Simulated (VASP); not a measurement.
A run of VASP 6.6.1 is set up as follows.

File INCAR:

```
ALGO = Normal
EDIFF = 1E-6
ENCUT = 520
GGA = PE
GGA_COMPAT = False
ISIF = 2
ISMEAR = -1
ISPIN = 2
LASPH = True
LCHARG = False
LORBIT = 11
LREAL = Auto
LWAVE = False
MAGMOM = 0.02 0 0.01 0 0 0.01 0 0 0 0 0 0 0 0.02 0 0 0 0 0.01 0 0 0.01 0 0.01 0.01 0 0.01 0 0 0 0 0.01 0.4
NBANDS = 172
NELECT = 293.0
NELM = 200
NUPDOWN = 1.0
PREC = Accurate
SIGMA = 0.01
```

File KPOINTS:

```
k-points
0
Gamma
  1 1 1
```

POSCAR

```
Ga16As16C
1.0
   -5.6649742041      5.6649742041     -5.6649742041
    5.6649742041      5.6649742041      5.6649742041
    5.6649742041     -5.6649742041     -5.6649742041
Ga As C
16 16 1
Direct
    0.0177174232      0.0070734722     -0.0090992750
   -0.0024323691      0.2480176335      0.7357207116
   -0.0099172566      0.4842503143      0.4878258076
   -0.0033056992      0.7584762007      0.2547048827
    0.2417841628     -0.0164699908      0.7438530824
    0.2339253882      0.2408535764      0.4879062842
    0.2517369612      0.5023366927      0.2587176313
    0.2274148057      0.7369257074     -0.0057700197
    0.4894969529     -0.0092563486      0.5046072888
    0.5073883840      0.2467759292      0.2544147277
    0.4867469783      0.4777848412     -0.0057031247
    0.4982026449      0.7486208982      0.7796614143
    0.6942708951     -0.0548901042      0.2246124892
    0.7571880758      0.2684974046     -0.0086441783
    0.7330422201      0.4922188349      0.7437517611
    0.7403361611      0.7400466978      0.5043707143
   -0.0028319351     -0.0036596018      0.7361547944
   -0.0311243829      0.2193315056      0.4652267660
    0.0021486590      0.5131914071      0.2521057208
   -0.0191154164      0.7471645445     -0.0048658796
    0.2455466118      0.0015650969      0.5035565884
    0.2620380239      0.2524947489      0.2517310697
    0.2414820617      0.4917954535     -0.0005598752
    0.2330258871      0.7314392167      0.7444001532
    0.4726031067     -0.0147833890      0.2508534109
    0.4968900739      0.2311726210     -0.0048061016
    0.4811411173      0.4835992980      0.7445263463
    0.4993411666      0.7497574263      0.5231269321
    0.8623411005      0.1125727911      0.0906663995
    0.7459186453      0.2476136053      0.7363127045
    0.7506270683      0.4957541207      0.5031695914
    0.7348536059      0.7234323741      0.2506545105
    0.6658966961      0.9166996251      0.0090592009
```

Potentials or basis: VASP PAW PBE potentials, release 64 (Ga_d, As, C).

The run is started by

```console
$ cat potpaw_PBE.64/Ga_d/POTCAR potpaw_PBE.64/As/POTCAR potpaw_PBE.64/C/POTCAR > POTCAR
$ mpirun -np 1 vasp_gam > vasp.out
```

What does it give for the largest force?

0.346 eV/Å.

Forces in eV/Å, atoms in the order of the input:
```
Ga  -0.137  0.049  0.076
Ga  -0.002 -0.020  0.004
Ga   0.108  0.045  0.002
Ga   0.140 -0.043 -0.014
Ga  -0.036  0.019  0.007
Ga  -0.005  0.043 -0.103
Ga  -0.036  0.059  0.039
Ga  -0.067  0.023 -0.015
Ga   0.025  0.082  0.003
Ga   0.028 -0.041 -0.134
Ga   0.018  0.019  0.068
Ga   0.052 -0.008 -0.043
Ga   0.017 -0.241 -0.031
Ga  -0.074  0.046  0.136
Ga  -0.014  0.021  0.031
Ga  -0.011  0.077 -0.024
As  -0.149 -0.209 -0.184
As  -0.100 -0.094  0.104
As  -0.057  0.097 -0.098
As   0.064  0.108  0.319
As   0.109  0.052 -0.029
As   0.092  0.107  0.044
As   0.211  0.096 -0.215
As   0.081 -0.108  0.113
As  -0.102 -0.061 -0.107
As  -0.321  0.109 -0.068
As  -0.113 -0.111 -0.082
As   0.063 -0.069 -0.065
As   0.099  0.294 -0.096
As   0.184 -0.203  0.150
As   0.030  0.053 -0.110
As   0.116 -0.062  0.109
C   -0.213 -0.128  0.216
```

Caveat: the k points lie up to 0.78 Å⁻¹ apart; the cell carries a net charge on a neutralising background, which shifts energy and pressure; the total moment is fixed, so each spin has its own Fermi level and the state may be an excited one.

The PBE single point behind this (33 atoms in its input) needed 19 min (wall time) on one MPI rank of Intel Xeon 8259CL. The host was shared, so the time is rough.
